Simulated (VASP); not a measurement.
# Fe5O6 in VASP: single point with PBE

Aim: the single point of Fe5O6 with PBE.

Everything below comes from runs of VASP 6.6.1. Logs are shortened: lines on timing, memory, paths and dates and some standing lists are left out, and cuts for length are marked.

### Step 1. The cell of the first run

The cell holds a slab with vacuum, 11 atoms: a = 3.047 Å, b = 3.047 Å, c = 27.439 Å, α = 90.00°, β = 90.00°, γ = 120.00°.

### Step 2. Single point, PBE, collinear spin, ferromagnetic start

The input, INCAR:

```
  ALGO = Normal
  DIPOL = 0.5 0.5 0.500
  EDIFF = 1E-6
  ENCUT = 520
  GGA = PE
  GGA_COMPAT = F
  IDIPOL = 3
  ISIF = 2
  ISMEAR = 0
  ISPIN = 2
  LASPH = T
  LCHARG = F
  LDIPOL = T
  LMAXMIX = 4
  LORBIT = 11
  LREAL = F
  LWAVE = F
  MAGMOM = 0.35 0.35 0.35 0.35 0.35 0.35 3.79 3.79 3.79 3.79 3.79
  NBANDS = 53
  NELM = 200
  NELMDL = -8
  PREC = Accurate
  SIGMA = 0.1
```

The input, KPOINTS:

```
k-points
0
Gamma
  12 12 1
```

The input, POSCAR:

```
Fe5O6
1.0
    3.0465262202      0.0000000000      0.0000000000
   -1.5232631101      2.6383691000      0.0000000000
    0.0000000000      0.0000000000     27.4394804644
O Fe
6 5
Direct
    0.3333333333      0.6666666667      0.2843285895
    0.0000000000      0.0000000000      0.3674606461
    0.6666666667      0.3333333333      0.4554917252
    0.3333333333      0.6666666667      0.5445082651
    0.0000000000      0.0000000000      0.6325393282
    0.6666666667      0.3333333333      0.7156714479
    0.6666666667      0.3333333333      0.3110455978
    0.3333333333      0.6666666667      0.4085297796
    0.0000000000      0.0000000000      0.4999999970
    0.6666666667      0.3333333333      0.5914701911
    0.3333333333      0.6666666667      0.6889544326
```

Potentials or basis: VASP PAW PBE potentials, release 64 (O, Fe).

Run with:

```bash
cat potpaw_PBE.64/O/POTCAR potpaw_PBE.64/Fe/POTCAR > POTCAR
mpirun -np 1 vasp_std > vasp.out
```

OUTCAR:

```text
EDIFF = 1E-6
   ENCUT = 520
   GGA = PE
   ISIF = 2
   ISMEAR = 0
   ISPIN = 2
   LASPH = T
   LORBIT = 11
   LREAL = F
   NELM = 200
   NELMDL = -8
   PREC = Accurate

 ion  position               nearest neighbor table
   1  0.333  0.667  0.284-   7 1.91   7 1.91   7 1.91
   2  0.000  0.000  0.367-   8 2.09   8 2.09   8 2.09   7 2.34   7 2.34   7 2.34
   3  0.667  0.333  0.455-   9 2.14   9 2.14   9 2.14   8 2.18   8 2.18   8 2.18
   4  0.333  0.667  0.545-   9 2.14   9 2.14   9 2.14  10 2.18  10 2.18  10 2.18
   5  0.000  0.000  0.633-  10 2.09  10 2.09  10 2.09  11 2.34  11 2.34  11 2.34
   6  0.667  0.333  0.716-  11 1.91  11 1.91  11 1.91
   7  0.667  0.333  0.311-   1 1.91   1 1.91   1 1.91   2 2.34   2 2.34   2 2.34
   8  0.333  0.667  0.409-   2 2.09   2 2.09   2 2.09   3 2.18   3 2.18   3 2.18   9 3.06   9 3.06
                             9 3.06
   9  0.000  0.000  0.500-   4 2.14   4 2.14   4 2.14   3 2.14   3 2.14   3 2.14  10 3.06  10 3.06
                            10 3.06   8 3.06   8 3.06   8 3.06
  10  0.667  0.333  0.591-   5 2.09   5 2.09   5 2.09   4 2.18   4 2.18   4 2.18   9 3.06   9 3.06
                             9 3.06
  11  0.333  0.667  0.689-   6 1.91   6 1.91   6 1.91   5 2.34   5 2.34   5 2.34

  LATTYP: Found a hexagonal cell.
 ALAT       =     3.0465262202
 C/A-ratio  =     9.0068092250

  Lattice vectors:

 A1 = (   3.0465262202,   0.0000000000,   0.0000000000)
 A2 = (  -1.5232631101,   2.6383691000,   0.0000000000)
 A3 = (   0.0000000000,   0.0000000000,  27.4394804644)

Analysis of symmetry for initial positions (statically):
=====================================================================
 Subroutine PRICEL returns:
 Original cell was already a primitive cell.

 Routine SETGRP: Setting up the symmetry group for a
 hexagonal supercell.

 Subroutine GETGRP returns: Found 12 space group operations
 (whereof 12 operations were pure point group operations)
 out of a pool of 24 trial point group operations.

The static configuration has the point symmetry D_3d.

Analysis of symmetry for dynamics (positions and initial velocities):
=====================================================================
 Subroutine PRICEL returns:
 Original cell was already a primitive cell.

 Routine SETGRP: Setting up the symmetry group for a
 hexagonal supercell.

 Subroutine GETGRP returns: Found 12 space group operations
 (whereof 12 operations were pure point group operations)
[... 189 lines left out ...]

 k-point     1 :       0.0000    0.0000    0.0000
  band No.  band energies     occupation
      1     -20.9401      1.00000
      2     -20.5043      1.00000
      3     -20.1200      1.00000
      4     -19.9417      1.00000
      5     -19.2905      1.00000
      6     -19.2627      1.00000
[... 996 lines left out ...]
     49      -1.1320      1.00000
     50       7.5024      0.00000
 Fermi energy:        -0.4867600837

 spin component 2

 k-point     1 :       0.0000    0.0000    0.0000
  band No.  band energies     occupation
      1     -20.3722      1.00000
      2     -19.9139      1.00000
      3     -19.4915      1.00000
      4     -19.3196      1.00000
      5     -18.6078      1.00000
      6     -18.5855      1.00000
[... 996 lines left out ...]
     49       1.8467      0.00000
     50       8.3591      0.00000
 [bands above 50 left out]

------------------------ aborting loop because EDIFF is reached ----------------------------------------

 vacuum level on the upper side and lower side of the slab       (xc-potential included)         0.044         0.045

  FORCE on cell =-STRESS in cart. coord.  units (eV):
  Direction    XX          YY          ZZ          XY          YZ          ZX
  --------------------------------------------------------------------------------------
  -------------------------------------------------------------------------------------
  Total        1.9398054      1.9398054     -0.0150979      0.0000000     -0.0000000      0.0000000
  in kB       14.0913434     14.0913434     -0.1096758      0.0000000     -0.0000000      0.0000000
  external PRESSURE =       9.3576703 kB  Pullay stress =       0.0000000 kB

 VOLUME and BASIS-vectors are now :
 -----------------------------------------------------------------------------
  energy-cutoff  :      520.00
  volume of cell :      220.55
      direct lattice vectors                 reciprocal lattice vectors
     3.046526220  0.000000000  0.000000000     0.328242703  0.189511013  0.000000000
    -1.523263110  2.638369100  0.000000000     0.000000000  0.379022025  0.000000000
     0.000000000  0.000000000 27.439480464     0.000000000  0.000000000  0.036443839

 POSITION                                       TOTAL-FORCE (eV/Angst)
 -----------------------------------------------------------------------------------
     -0.00000      1.75891      7.80183         0.000000      0.000000     -0.031116
      0.00000      0.00000     10.08293        -0.000000      0.000000     -0.024283
      1.52326      0.87946     12.49846        -0.000000      0.000000     -0.000329
     -0.00000      1.75891     14.94102         0.000000     -0.000000      0.000329
      0.00000      0.00000     17.35655         0.000000     -0.000000      0.024283
      1.52326      0.87946     19.63765         0.000000     -0.000000      0.031116
      1.52326      0.87946      8.53493         0.000000     -0.000000      0.048277
     -0.00000      1.75891     11.20984        -0.000000      0.000000     -0.014980
      0.00000      0.00000     13.71974         0.000000      0.000000      0.000000
      1.52326      0.87946     16.22963         0.000000     -0.000000      0.014980
     -0.00000      1.75891     18.90455        -0.000000      0.000000     -0.048277
 -----------------------------------------------------------------------------------
    total drift:                                0.000000      0.000000     -0.000161

  FREE ENERGIE OF THE ION-ELECTRON SYSTEM (eV)
  ---------------------------------------------------
  free  energy   TOTEN  =       -81.1660861823 eV

  energy  without entropy=      -81.1195703914  energy(sigma->0) =      -81.14282829

 vacuum level on the upper side and lower side of the slab         5.786         5.786

 total charge

# of ion       s       p       d       tot
------------------------------------------
    1        1.570   3.431   0.000   5.001
    2        1.562   3.418   0.000   4.980
    3        1.558   3.437   0.000   4.995
    4        1.558   3.437   0.000   4.995
    5        1.562   3.418   0.000   4.980
    6        1.570   3.431   0.000   5.001
    7        0.364   0.490   5.980   6.834
    8        0.306   0.388   6.029   6.723
    9        0.296   0.375   6.062   6.734
   10        0.306   0.388   6.029   6.723
   11        0.364   0.490   5.980   6.834
--------------------------------------------------
tot         11.016  22.703  30.080  63.799

 magnetization (x)

# of ion       s       p       d       tot
------------------------------------------
    1        0.018   0.352   0.000   0.370
    2        0.028   0.311   0.000   0.340
    3        0.030   0.289   0.000   0.319
    4        0.030   0.289   0.000   0.319
    5        0.028   0.311   0.000   0.340
    6        0.018   0.352   0.000   0.370
    7        0.035   0.059   3.637   3.731
    8        0.026   0.026   3.652   3.704
    9        0.027   0.023   3.613   3.662
   10        0.026   0.026   3.652   3.704
   11        0.035   0.059   3.637   3.731
--------------------------------------------------
tot          0.302   2.097  18.191  20.590
```

stdout:

```text
POSCAR found type information on POSCAR O Fe
 POSCAR found :  2 types and      11 ions
 scaLAPACK will be used
 LDA part: xc-table for (Slater+PW92), standard interpolation
 POSCAR, INCAR and KPOINTS ok, starting setup
 FFT: planning ... GRIDC
 FFT: planning ... GRID_SOFT
 FFT: planning ... GRID
 WAVECAR not read
 entering main loop
```

Wall time 18 min (1 thread of Intel Xeon 6975P-C (Granite Rapids), shared host); peak memory 0.6 GiB.

What came out:

```
Free energy                                           : -81.1661 eV
Largest force                                         : 0.048 eV/Å
Net moment                                            : 21.25 μB per cell
Site moments                                          : O +0.37, +0.34, +0.32 (each value once); Fe +3.73, +3.70, +3.66 (each value once) μB
Valence electrons inside the program's atomic spheres : O 5.00, 4.98 (each value once); Fe 6.83, 6.72, 6.73 (each value once)
```

Forces on the atoms (eV/Å):
```
O    0.000  0.000 -0.031
O    0.000  0.000 -0.024
O    0.000  0.000  0.000
O    0.000  0.000  0.000
O    0.000  0.000  0.024
O    0.000  0.000  0.031
Fe   0.000  0.000  0.048
Fe   0.000  0.000 -0.015
Fe   0.000  0.000  0.000
Fe   0.000  0.000  0.015
Fe   0.000  0.000 -0.048
```

Caveat: semilocal functionals often make such compounds metallic where correlation or magnetic order opens a gap, which also shifts bond lengths; the run started ferromagnetic, and an antiferromagnetic order may lie lower in energy. With open d or f shells a metallic result of PBE can be an artefact of self-interaction; +U or a hybrid may open a gap.
